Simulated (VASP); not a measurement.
# Pt (P2_1/m) in VASP: further runs, part 2 of 2

VASP 6.6.1. The steps go on from the part before.

## (4) Single point, LDA (atoms displaced along several vibrational modes)

Contents of INCAR:

```
  ALGO = Fast
  EDIFF = 1E-6
  ENCUT = 520
  GGA = CA
  ISIF = 2
  ISMEAR = 0
  LASPH = True
  LCHARG = False
  LREAL = False
  LWAVE = False
  NBANDS = 28
  NELM = 60
  PREC = Accurate
  SIGMA = 0.15
```

Contents of KPOINTS:

```
k-points
0
Gamma
  18 18 6
```

Contents of POSCAR:

```
Pt
1.0
    2.7082945870      0.0000000000      0.0000000000
   -1.3541472935      2.3454519133      0.0000000000
    0.0000000000      0.0000000000      9.3530207388
Pt
4
Direct
    0.6736944550      0.3665891846      0.3750000000
    0.6736944550      0.3665891846      0.8750000000
    0.3263055450      0.6334108154      0.1250000000
    0.3263055450      0.6334108154      0.6250000000
```

Potentials or basis: VASP PAW LDA potentials, release 64 (Pt).

Started as:

```
cat potpaw_LDA.64/Pt/POTCAR > POTCAR
mpirun -np 1 vasp_std > vasp.out
```

OUTCAR:

```text
EDIFF = 1E-6
   ENCUT = 520
   GGA = CA
   ISIF = 2
   ISMEAR = 0
   LASPH = True
   LREAL = False
   NELM = 60
   PREC = Accurate

 ion  position               nearest neighbor table
   1  0.674  0.367  0.375-   3 2.75   4 2.75   3 2.80   4 2.80   3 2.90   4 2.90
   2  0.674  0.367  0.875-   3 2.75   4 2.75   3 2.80   4 2.80   3 2.90   4 2.90
   3  0.326  0.633  0.125-   1 2.75   2 2.75   1 2.80   2 2.80   1 2.90   2 2.90
   4  0.326  0.633  0.625-   1 2.75   2 2.75   1 2.80   2 2.80   1 2.90   2 2.90

  LATTYP: Found a hexagonal cell.
 ALAT       =     2.7082945870
 C/A-ratio  =     3.4534724486

  Lattice vectors:

 A1 = (   2.7082945870,   0.0000000000,   0.0000000000)
 A2 = (  -1.3541472935,   2.3454519133,   0.0000000000)
 A3 = (   0.0000000000,   0.0000000000,   9.3530207388)

Analysis of symmetry for initial positions (statically):
=====================================================================
 Subroutine PRICEL returns following result:

  LATTYP: Found a hexagonal cell.
 ALAT       =     2.7082945870
 C/A-ratio  =     1.7267362243

  Lattice vectors:

 A1 = (   2.7082945870,   0.0000000000,   0.0000000000)
 A2 = (  -1.3541472935,   2.3454519133,   0.0000000000)
 A3 = (   0.0000000000,   0.0000000000,   4.6765103694)

   2 primitive cells build up your supercell.

 Routine SETGRP: Setting up the symmetry group for a
 hexagonal supercell.

 Subroutine GETGRP returns: Found  4 space group operations
 (whereof  2 operations were pure point group operations)
 out of a pool of 24 trial point group operations.

The static configuration has the point symmetry S_2 .
 The point group associated with its full space group is C_2h.

Analysis of symmetry for dynamics (positions and initial velocities):
=====================================================================
 Subroutine PRICEL returns following result:

  LATTYP: Found a hexagonal cell.
 ALAT       =     2.7082945870
 C/A-ratio  =     1.7267362243

  Lattice vectors:

 A1 = (   2.7082945870,   0.0000000000,   0.0000000000)
 A2 = (  -1.3541472935,   2.3454519133,   0.0000000000)
 A3 = (   0.0000000000,   0.0000000000,   4.6765103694)

   2 primitive cells build up your supercell.

 Routine SETGRP: Setting up the symmetry group for a
 hexagonal supercell.

 Subroutine GETGRP returns: Found  4 space group operations
 (whereof  2 operations were pure point group operations)
 out of a pool of 24 trial point group operations.

The dynamic configuration has the point symmetry S_2 .
 The point group associated with its full space group is C_2h.

 Subroutine INISYM returns: Found  4 space group operations
 (whereof  2 operations are pure point group operations),
 and found     2 'primitive' translations

----------------------------------------------------------------------------------------

                                     Primitive cell

  volume of cell :      29.7060

  direct lattice vectors                    reciprocal lattice vectors
[... 28 lines left out ...]
     0.000000000  0.023686504  0.000000000     0.000000000  0.055555556  0.000000000
     0.000000000  0.000000000  0.017819555     0.000000000  0.000000000  0.166666667

  Length of vectors
     0.023686504  0.023686504  0.017819555

  Shift w.r.t. Gamma in fractional coordinates (k-lattice)
     0.000000000  0.000000000  0.000000000

 Subroutine IBZKPT returns following result:
 ===========================================

 Found    656 irreducible k-points:

 Following reciprocal coordinates:
            Coordinates               Weight
  0.000000  0.000000  0.000000      1.000000
  0.055556  0.000000  0.000000      2.000000
  0.000000  0.055556  0.000000      2.000000
 -0.055556  0.055556  0.000000      2.000000
  0.111111  0.000000  0.000000      2.000000
  0.000000  0.111111  0.000000      2.000000
[... 16 lines left out ...]
  0.444444 -0.000000  0.000000      2.000000
  0.000000  0.444444  0.000000      2.000000
 [... further k-points ...]
   k-points           NKPTS =    656   k-points in BZ     NKDIM =    656   number of bands    NBANDS=     28
   number of dos      NEDOS =    301   number of ions     NIONS =      4
   total plane-waves  NPLWV =  28000
   dimension x,y,z NGX =    20 NGY =   20 NGZ =   70
   dimension x,y,z NGXF=    40 NGYF=   40 NGZF=  140
   ions per type =               4
   NGX,Y,Z   is equivalent  to a cutoff of  12.28, 12.28, 12.44 a.u.
   NGXF,Y,Z  is equivalent  to a cutoff of  24.55, 24.55, 24.88 a.u.
 SYSTEM =  unknown system
   PREC   = accura    normal or accurate (medium, high low for compatibility)
   ISTART =      0    job   : 0-new  1-cont  2-samecut
   ICHARG =      2    charge: 1-file 2-atom 10-const
   ISPIN  =      1    spin polarized calculation?
   LNONCOLLINEAR =      F non collinear calculations
   LSORBIT =      F    spin-orbit coupling
   LASPH  =      T    aspherical Exc in radial PAW
   ENCUT  =  520.0 eV  38.22 Ry    6.18 a.u.   5.04  5.04 17.39*2*pi/ulx,y,z
   NELM   =     60;   NELMIN=  2; NELMDL= -5     # of ELM steps
   EDIFF  = 0.1E-05   stopping-criterion for ELM
   LREAL  =      F    real-space projection
   EDIFFG = 0.1E-04   stopping-criterion for IOM
   NSW    =      0    number of steps for IOM
   IBRION =     -1    ionic relax: 0-MD 1-quasi-New 2-CG
   NFREE  =      0    steps in history (QN), initial steepest desc. (CG)
   ISIF   =      2    stress and relaxation
   ISYM   =      2    0-nonsym 1-usesym 2-fastsym
   POTIM  = 0.5000    time-step for ionic-motion
   TEBEG  =    0.0;   TEEND  =   0.0 temperature during run
   PSTRESS=    0.0 pullay stress
   NELECT =      40.0000    total number of electrons
   NUPDOWN=      -1.0000    fix difference up-down
   EMIN   =  10.00;   EMAX   =-10.00  energy-range for DOS
   EFERMI =   0.00;   METHOD = LEGACY
   ISMEAR =     0;   SIGMA  =   0.15  broadening in eV -4-tet -1-fermi 0-gaus
   EFERMI_NEDOS =   21; number of points for ismear=-14 and -15
   IALGO  =     68    algorithm
   IMIX   =      4    mixing-type and parameters
     AMIX     =   0.40;   BMIX     =  1.00
     AMIX_MAG =   1.60;   BMIX_MAG =  1.00
  volume/ion in A,a.u.               =      14.85       100.23
  Fermi-wavevector in a.u.,A,eV,Ry     =   1.434840  2.711454 28.011198  2.058765
  Thomas-Fermi vector in A             =   2.554204
   LORBIT       =      0    0 simple, 1 ext, 2 COOP (PROOUT), +10 PAW based schemes
   GGA     = CA    functional components
   LHFCALC =     F    Hartree Fock is set to
   AEXX    =    0.0000 exact exchange contribution
   IVDW    =     0    specifies the selected vdW correction
   LEPSILON=     F    determine dielectric tensor
   LRPA    =     F    only Hartree local field effects (RPA)
 non-spin polarized calculation
 RMM-DIIS sequential band-by-band and
 Gauss-broadening in eV      SIGMA  =   0.15
  energy-cutoff  :      520.00
  volume of cell :       59.41
 maximum number of plane-waves:      1629
   NGX = 11   NGY = 11   NGZ = 35

 number of electron      39.9999999 magnetization

 Free energy of the ion-electron system (eV)
  ---------------------------------------------------
  ext. energy  EPLUGINS =         0.00000000
  ---------------------------------------------------
  free energy    TOTEN  =       -29.80819498 eV

  energy without entropy =      -29.73791258  energy(sigma->0) =      -29.77305378

 E-fermi :  11.4165     XC(G=0): -13.7707

 val. band max:       11.4154922349   @ k =  -0.3333   0.4444  -0.3333
 cond. band min:      11.4169651326   @ k =  -0.0556   0.4444   0.0000
 fundamental gap:      0.0014728977
 Fermi energy:        11.4164662397

 k-point     1 :       0.0000    0.0000    0.0000
  band No.  band energies     occupation
      1       1.0187      2.00000
      2       2.8546      2.00000
      3       2.8546      2.00000
      4       3.7250      2.00000
      5       6.9607      2.00000
      6       7.0130      2.00000
[... 733 lines left out ...]
     27      18.7518      0.00000
     28      19.2932      0.00000

 [... further k-points ...]
[... 5 lines left out ...]
  --------------------------------------------------------------------------------------
  -------------------------------------------------------------------------------------
  Total        0.4792192      0.3480113      0.4110528     -0.1746815      0.0000000      0.0000000
  in kB       12.9232108      9.3848995     11.0849531     -4.7106750      0.0000000      0.0000000
  external PRESSURE =      11.1310211 kB  Pullay stress =       0.0000000 kB

 VOLUME and BASIS-vectors are now :
 -----------------------------------------------------------------------------
  energy-cutoff  :      520.00
  volume of cell :       59.41
      direct lattice vectors                 reciprocal lattice vectors
     2.708294587  0.000000000  0.000000000     0.369236052  0.213178534  0.000000000
    -1.354147294  2.345451913  0.000000000     0.000000000  0.426357068  0.000000000
     0.000000000  0.000000000  9.353020739     0.000000000  0.000000000  0.106917329

 POSITION                                       TOTAL-FORCE (eV/Angst)
 -----------------------------------------------------------------------------------
      1.32815      0.85982      3.50738         0.058209      0.072922      0.000000
      1.32815      0.85982      8.18389         0.058209      0.072922      0.000000
      0.02600      1.48563      1.16913        -0.058209     -0.072922      0.000000
      0.02600      1.48563      5.84564        -0.058209     -0.072922     -0.000000
 -----------------------------------------------------------------------------------
    total drift:                                0.000000     -0.000000      0.000000

  FREE ENERGIE OF THE ION-ELECTRON SYSTEM (eV)
  ---------------------------------------------------
  free  energy   TOTEN  =       -29.8081949781 eV

  energy  without entropy=      -29.7379125814  energy(sigma->0) =      -29.77305378
```

Run time: 27 min. Hardware: 1 thread of AMD EPYC (Zen 3), shared host; peak memory 0.76 GiB.

What came out:

```yaml
Free_energy: -29.8082 eV
Pressure: 1.1 GPa
Largest_force: 0.093 eV/Å
Band_gap_on_the_k_mesh: zero (bands 20 and 21 overlap by 1.46 eV)
```

Forces on the atoms (eV/Å):
```
Pt   0.058  0.073  0.000
Pt   0.058  0.073  0.000
Pt  -0.058 -0.073  0.000
Pt  -0.058 -0.073  0.000
```

Caveat: the cell differs from its parent crystal (atoms displaced along several vibrational modes); spin-orbit coupling is left out, which moves the levels of the heavy elements.

## (5) Summary

```csv
potentials or basis,cell,cutoff (eV),gap on the mesh (eV),pressure (GPa),largest force (eV/Å)
"VASP PAW LDA potentials, release 64 (Pt_sv_GW)","as given, atomic positions A",570,none,0.5,0.18
"VASP PAW LDA potentials, release 64 (Pt)","as given, atomic positions B",520,none,1.8,0.16
"VASP PAW LDA potentials, release 64 (Pt)","as given, atomic positions C",520,none,1.1,0.09
```

Alike in all rows: task single point; level LDA; no spin polarisation; k mesh 18 × 18 × 6; smearing gaussian 0.15 eV.

Caveats: spin-orbit coupling is left out, which moves the levels of the heavy elements.

Absolute energies hang on the potentials; compare differences alone.
